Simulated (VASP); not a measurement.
# Si (P6_3/mmc) in VASP: a series of runs

Runs on Si. Level: LDA. Tasks: vibrations by perturbation theory.

Everything below comes from runs of VASP 6.6.1. Logs are shortened: lines on timing, memory, paths and dates and some standing lists are left out, and cuts for length are marked.

### Step 1. The cell of the first run

The structure is hexagonal, space group P6_3/mmc (No. 194). Conventional cell: a = 3.764 Å, b = 3.764 Å, c = 6.232 Å, α = 90.00°, β = 90.00°, γ = 120.00°. Si (site symmetry 3m) has 4 Si at 2.31 to 2.33 Å within 3.1 Å.

This isn't the form of Si at room conditions, which is diamond.

### Step 2. Vibrations by perturbation theory, LDA

Contents of INCAR:

```
SYSTEM = Si
  PREC = Accurate
  ENCUT = 520
  EDIFF = 1E-8
  ISMEAR = 0
  SIGMA = 0.01
  LREAL = .FALSE.
  LASPH = .TRUE.
  NELM = 80
  ALGO = Normal
  ISIF = 2
  LWAVE = .FALSE.
  LCHARG = .FALSE.
  NBANDS = 16
  IBRION = 8
  NSW = 1
```

Contents of KPOINTS:

```
Automatic mesh
0
G
  12 12 6
  0 0 0
```

Contents of POSCAR:

```
Si
1.0
    3.7643892684      0.0000000000      0.0000000000
   -1.8821946342      3.2600567362      0.0000000000
    0.0000000000      0.0000000000      6.2317830282
Si
4
Direct
    0.3333333333      0.6666666667      0.0631691182
    0.6666666667      0.3333333333      0.5631691182
    0.3333333333      0.6666666667      0.4368308818
    0.6666666667      0.3333333333      0.9368308818
```

Potentials or basis: VASP PAW LDA potentials, release 64 (Si).

Launch:

```
cat potpaw_LDA.64/Si/POTCAR > POTCAR
mpirun -np 1 vasp_std > vasp.out
```

OUTCAR:

```text
SYSTEM = Si
   PREC = Accurate
   ENCUT = 520
   EDIFF = 1E-8
   ISMEAR = 0
   LREAL = .FALSE.
   LASPH = .TRUE.
   NELM = 80
   ISIF = 2
   IBRION = 8
   NSW = 1

 ion  position               nearest neighbor table
   1  0.333  0.667  0.063-   4 2.31   4 2.31   4 2.31   3 2.33
   2  0.667  0.333  0.563-   3 2.31   3 2.31   3 2.31   4 2.33
   3  0.333  0.667  0.437-   2 2.31   2 2.31   2 2.31   1 2.33
   4  0.667  0.333  0.937-   1 2.31   1 2.31   1 2.31   2 2.33

  LATTYP: Found a hexagonal cell.
 ALAT       =     3.7643892684
 C/A-ratio  =     1.6554565917

  Lattice vectors:

 A1 = (   3.7643892684,   0.0000000000,   0.0000000000)
 A2 = (  -1.8821946342,   3.2600567362,   0.0000000000)
 A3 = (   0.0000000000,   0.0000000000,   6.2317830282)

Analysis of symmetry for initial positions (statically):
=====================================================================
 Subroutine PRICEL returns:
 Original cell was already a primitive cell.

 Routine SETGRP: Setting up the symmetry group for a
 hexagonal supercell.

 Subroutine GETGRP returns: Found 24 space group operations
 (whereof 12 operations were pure point group operations)
 out of a pool of 24 trial point group operations.

The static configuration has the point symmetry D_3d.
 The point group associated with its full space group is D_6h.

Analysis of symmetry for dynamics (positions and initial velocities):
=====================================================================
 Subroutine PRICEL returns:
 Original cell was already a primitive cell.

 Routine SETGRP: Setting up the symmetry group for a
 hexagonal supercell.

 Subroutine GETGRP returns: Found 24 space group operations
 (whereof 12 operations were pure point group operations)
 out of a pool of 24 trial point group operations.

The dynamic configuration has the point symmetry D_3d.
 The point group associated with its full space group is D_6h.

 Subroutine INISYM returns: Found 24 space group operations
 (whereof 12 operations are pure point group operations),
 and found     1 'primitive' translations

----------------------------------------------------------------------------------------

                                     Primitive cell

  volume of cell :      76.4772

  direct lattice vectors                    reciprocal lattice vectors
     3.764389268  0.000000000  0.000000000     0.265647341  0.153371564  0.000000000
    -1.882194634  3.260056736  0.000000000     0.000000000  0.306743128  0.000000000
     0.000000000  0.000000000  6.231783028     0.000000000  0.000000000  0.160467718

  length of vectors
     3.764389268  3.764389268  6.231783028     0.306743128  0.306743128  0.160467718

  position of ions in fractional coordinates (direct lattice)
     0.333333333  0.666666667  0.063169118
     0.666666667  0.333333333  0.563169118
     0.333333333  0.666666667  0.436830882
     0.666666667  0.333333333  0.936830882

  ion indices of the primitive-cell ions
   primitive index   ion index
[... 129 lines left out ...]
 val. band max:        6.5338296930   @ k =   0.0000   0.0000   0.0000
 cond. band min:       6.7391279369   @ k =   0.5000   0.0000   0.0000
 fundamental gap:      0.2052982439
 Fermi energy:         6.6363012653

 k-point     1 :       0.0000    0.0000    0.0000
  band No.  band energies     occupation
      1      -6.0437      2.00000
      2      -3.6310      2.00000
      3      -0.9895      2.00000
      4       4.9451      2.00000
      5       4.9451      2.00000
      6       6.1312      2.00000
[... 433 lines left out ...]
      3      -0.6513      2.00000
      4       1.5960      2.00000
      5       1.7497      2.00000
      6       3.6856      2.00000
[... 8 lines left out ...]
     15      13.6867      0.00000
     16      13.8255      0.00000

 [... further k-points ...]
[... 5 lines left out ...]
  --------------------------------------------------------------------------------------
  -------------------------------------------------------------------------------------
  Total        1.4547475      1.4547475      1.4497592      0.0000000      0.0000000     -0.0000000
  in kB       30.4765783     30.4765783     30.3720743      0.0000000      0.0000000     -0.0000000
  external PRESSURE =      30.4417436 kB  Pullay stress =       0.0000000 kB

 VOLUME and BASIS-vectors are now :
 -----------------------------------------------------------------------------
  energy-cutoff  :      520.00
  volume of cell :       76.48
      direct lattice vectors                 reciprocal lattice vectors
     3.764389268  0.000000000  0.000000000     0.265647341  0.153371564  0.000000000
    -1.882194634  3.260056736  0.000000000     0.000000000  0.306743128  0.000000000
     0.000000000  0.000000000  6.231783028     0.000000000  0.000000000  0.160467718

 POSITION                                       TOTAL-FORCE (eV/Angst)
 -----------------------------------------------------------------------------------
     -0.00000      2.17337      0.39366        -0.000000      0.000000      0.000432
      1.88219      1.08669      3.50955        -0.000000      0.000000      0.000432
     -0.00000      2.17337      2.72224        -0.000000      0.000000     -0.000432
      1.88219      1.08669      5.83813         0.000000     -0.000000     -0.000432
 -----------------------------------------------------------------------------------
    total drift:                               -0.000000      0.000000     -0.000000

  FREE ENERGIE OF THE ION-ELECTRON SYSTEM (eV)
  ---------------------------------------------------
  free  energy   TOTEN  =       -23.7788771121 eV

  energy  without entropy=      -23.7788771121  energy(sigma->0) =      -23.77887711

[... ionic steps 2 to 3 ...]

--------------------------------------- Ionic step        4  -------------------------------------------

------------------------ aborting loop because EDIFF is reached ----------------------------------------

[... ionic steps 5 to 5 ...]

--------------------------------------- Ionic step        6  -------------------------------------------

 Free energy of the ion-electron system (eV)
  ---------------------------------------------------
  ---------------------------------------------------
  free energy    TOTEN  =        -0.02561288 eV

  energy without entropy =       -0.02561288

------------------------ aborting loop because EDIFF is reached ----------------------------------------

 INTERNAL STRAIN TENSOR  FOR ION    1  DIRECTION 3   (eV/Angst):
 -----------------------------------------------------------------------------
    -6.76762  0.00000  0.00000
    -0.00000 -6.76762  0.00000
     0.00000  0.00000 12.09122

 INTERNAL STRAIN TENSOR FOR ION    4 for displacements in x,y,z  (eV/Angst):
          X           Y           Z          XY          YZ          ZX
  --------------------------------------------------------------------------------
  x     0.00000     0.00000     0.00000     9.13570     0.00000     7.67821
  y     9.13570    -9.13570     0.00000     0.00000     7.25020     0.00000
  z     6.76762     6.76762   -12.09122     0.00000    -0.00000     0.00000

 SECOND DERIVATIVES (NOT SYMMETRIZED)
 ------------------------------------
               1X          1Y          1Z          2X          2Y          2Z          3X          3Y          3Z          4X          4Y          4Z
  1X   -13.975243    0.000000   -0.000000   -0.154368    0.000000    0.000000    0.548131    0.000000    0.000000   13.581480    0.000000    0.000000
  1Y     0.000000  -13.975243    0.000000    0.000000   -0.154368    0.000000   -0.000000    0.548131   -0.000000    0.000000   13.581480    0.000000
  1Z    -0.000000    0.000000  -15.631112    0.000000    0.000000    1.510216    0.000000   -0.000000    8.285978    0.000000    0.000000    5.834918
  2X    -0.154368    0.000000    0.000000  -13.975243    0.000000    0.000000   13.581480   -0.000000    0.000000    0.548131    0.000000    0.000000
  2Y     0.000000   -0.154368   -0.000000    0.000000  -13.975243   -0.000000    0.000000   13.581480    0.000000    0.000000    0.548131    0.000000
  2Z     0.000000   -0.000000    1.510216    0.000000    0.000000  -15.631112   -0.000000   -0.000000    5.834918   -0.000000    0.000000    8.285978
  3X     0.548131    0.000000    0.000000   13.581480   -0.000000    0.000000  -13.975243    0.000000    0.000000   -0.154368    0.000000    0.000000
  3Y     0.000000    0.548131    0.000000    0.000000   13.581480    0.000000    0.000000  -13.975243   -0.000000    0.000000   -0.154368   -0.000000
  3Z    -0.000000    0.000000    8.285978   -0.000000   -0.000000    5.834918    0.000000    0.000000  -15.631112    0.000000   -0.000000    1.510216
  4X    13.581480    0.000000    0.000000    0.548131    0.000000    0.000000   -0.154368    0.000000    0.000000  -13.975243    0.000000   -0.000000
  4Y     0.000000   13.581480    0.000000   -0.000000    0.548131   -0.000000    0.000000   -0.154368    0.000000    0.000000  -13.975243    0.000000
  4Z     0.000000    0.000000    5.834918    0.000000   -0.000000    8.285978    0.000000    0.000000    1.510216   -0.000000    0.000000  -15.631112

 Eigenvectors and eigenvalues of the dynamical matrix
 ----------------------------------------------------

   1 f  =   15.681717 THz    98.531135 2PiTHz  523.085779 cm-1    64.854342 meV
             X         Y         Z           dx          dy          dz
     -0.000000  2.173371  0.393656    -0.000008   -0.500000   -0.000000
      1.882195  1.086686  3.509548    -0.000008   -0.500000   -0.000000
     -0.000000  2.173371  2.722235     0.000008    0.500000    0.000000
      1.882195  1.086686  5.838127     0.000008    0.500000    0.000000
[... 64 lines left out ...]
  11 f  =    0.000000 THz     0.000001 2PiTHz    0.000005 cm-1     0.000001 meV
             X         Y         Z           dx          dy          dz
     -0.000000  2.173371  0.393656     0.485129   -0.121010   -0.002475
      1.882195  1.086686  3.509548     0.485129   -0.121010   -0.002475
     -0.000000  2.173371  2.722235     0.485129   -0.121010   -0.002475
      1.882195  1.086686  5.838127     0.485129   -0.121010   -0.002475

  12 f/i=    0.000000 THz     0.000002 2PiTHz    0.000011 cm-1     0.000001 meV
             X         Y         Z           dx          dy          dz
     -0.000000  2.173371  0.393656    -0.120359   -0.483396    0.042918
      1.882195  1.086686  3.509548    -0.120359   -0.483396    0.042918
     -0.000000  2.173371  2.722235    -0.120359   -0.483396    0.042918
      1.882195  1.086686  5.838127    -0.120359   -0.483396    0.042918

--------------------------------------------------------------------------------------------------------

 ELASTIC MODULI CONTR FROM IONIC RELAXATION (kBar)
 Direction    XX          YY          ZZ          XY          YZ          ZX
 --------------------------------------------------------------------------------
 XX        -396.3410    124.5418    242.8021     -0.0000      0.0000     -0.0000
 YY         124.5418   -396.3410    242.8021      0.0000     -0.0000     -0.0000
 ZZ         242.8021    242.8021   -433.7973      0.0000      0.0000      0.0000
 XY          -0.0000      0.0000      0.0000   -260.4414      0.0000      0.0000
 YZ           0.0000     -0.0000      0.0000      0.0000   -155.8755     -0.0000
 ZX          -0.0000     -0.0000      0.0000     -0.0000     -0.0000   -174.8227
 --------------------------------------------------------------------------------
```

Run time: 6.3 min. Hardware: 1 thread of Intel Xeon 6975P-C (Granite Rapids), shared host; peak memory 0.91 GiB.

Results:

```
Highest phonon frequency at Γ : 523 cm⁻¹
```

Phonon frequencies in cm⁻¹ (negative: imaginary):
| q point | frequencies |
| --- | --- |
| (0.000, 0.000, 0.000) | 0 0 0 87 87 377 436 510 510 523 523 523 |

Caveat: the cell stands under pressure or tension, which shifts response properties.

### Step 3. Vibrations by perturbation theory, LDA

This run uses another cell than the first one, of 18.47 Å³/atom.

Contents of INCAR:

```
SYSTEM = Si
PREC = Accurate
ENCUT = 520
EDIFF = 1E-8
ISMEAR = 0
SIGMA = 0.01
LREAL = .FALSE.
LASPH = .TRUE.
NELM = 100
ALGO = Normal
ISIF = 2
LWAVE = .FALSE.
LCHARG = .FALSE.
IBRION = 8
NSW = 1
```

Contents of KPOINTS:

```
regular mesh
0
G
  12 12 6
  0 0 0
```

Contents of POSCAR:

```
Si
1.0
    3.7202843087      0.0000000000      0.0000000000
   -1.8601421543      3.2218607206      0.0000000000
    0.0000000000      0.0000000000      6.1647615948
Si
4
Direct
    0.3333333333      0.6666666667      0.0633371433
    0.6666666667      0.3333333333      0.5633371433
    0.3333333333      0.6666666667      0.4366628567
    0.6666666667      0.3333333333      0.9366628567
```

Potentials or basis: VASP PAW LDA potentials, release 64 (Si).

Launch:

```
cat potpaw_LDA.64/Si/POTCAR > POTCAR
mpirun -np 1 vasp_std > vasp.out
```

OUTCAR:

```text
SYSTEM = Si
   PREC = Accurate
   ENCUT = 520
   EDIFF = 1E-8
   ISMEAR = 0
   LREAL = .FALSE.
   LASPH = .TRUE.
   NELM = 100
   ISIF = 2
   IBRION = 8
   NSW = 1

 ion  position               nearest neighbor table
   1  0.333  0.667  0.063-   4 2.29   4 2.29   4 2.29   3 2.30
   2  0.667  0.333  0.563-   3 2.29   3 2.29   3 2.29   4 2.30
   3  0.333  0.667  0.437-   2 2.29   2 2.29   2 2.29   1 2.30
   4  0.667  0.333  0.937-   1 2.29   1 2.29   1 2.29   2 2.30

[... 710 lines left out ...]
  10 f  =    0.000000 THz     0.000001 2PiTHz    0.000004 cm-1     0.000001 meV
             X         Y         Z           dx          dy          dz
     -0.000000  2.147907  0.390458     0.428157   -0.258225   -0.001243
      1.860142  1.073954  3.472839     0.428157   -0.258225   -0.001243
     -0.000000  2.147907  2.691922     0.428157   -0.258225   -0.001243
      1.860142  1.073954  5.774303     0.428157   -0.258225   -0.001243

  11 f/i=    0.000000 THz     0.000002 2PiTHz    0.000009 cm-1     0.000001 meV
             X         Y         Z           dx          dy          dz
     -0.000000  2.147907  0.390458    -0.013759   -0.020411   -0.499394
      1.860142  1.073954  3.472839    -0.013759   -0.020411   -0.499394
     -0.000000  2.147907  2.691922    -0.013759   -0.020411   -0.499394
      1.860142  1.073954  5.774303    -0.013759   -0.020411   -0.499394

  12 f/i=    0.000000 THz     0.000002 2PiTHz    0.000012 cm-1     0.000001 meV
             X         Y         Z           dx          dy          dz
     -0.000000  2.147907  0.390458    -0.257861   -0.427672    0.024584
      1.860142  1.073954  3.472839    -0.257861   -0.427672    0.024584
     -0.000000  2.147907  2.691922    -0.257861   -0.427672    0.024584
      1.860142  1.073954  5.774303    -0.257861   -0.427672    0.024584

--------------------------------------------------------------------------------------------------------

 ELASTIC MODULI CONTR FROM IONIC RELAXATION (kBar)
 Direction    XX          YY          ZZ          XY          YZ          ZX
 --------------------------------------------------------------------------------
 XX        -501.0574    154.7176    311.3049     -0.0000     -0.0000      0.0000
 YY         154.7176   -501.0574    311.3049     -0.0000      0.0000     -0.0000
 ZZ         311.3049    311.3049   -559.6280      0.0000     -0.0000     -0.0000
 XY          -0.0000     -0.0000      0.0000   -327.8875     -0.0000      0.0000
 YZ          -0.0000      0.0000     -0.0000     -0.0000   -197.6661     -0.0000
 ZX           0.0000     -0.0000     -0.0000      0.0000     -0.0000   -218.5936
 --------------------------------------------------------------------------------
```

It took 9 min on 1 thread of Intel Xeon Platinum 8259CL at 2.50GHz (Skylake/Cascade Lake), shared host; peak memory 0.74 GiB.

What came out:

| Quantity | Value |
| --- | --- |
| Highest phonon frequency at Γ | 542 cm⁻¹ |

Phonon frequencies in cm⁻¹ (negative: imaginary):
```tsv
q point	frequencies
(0.000, 0.000, 0.000)	0 0 0 75 75 382 459 531 531 541 541 542
```

Caveat: the cell stands under pressure or tension, which shifts response properties.
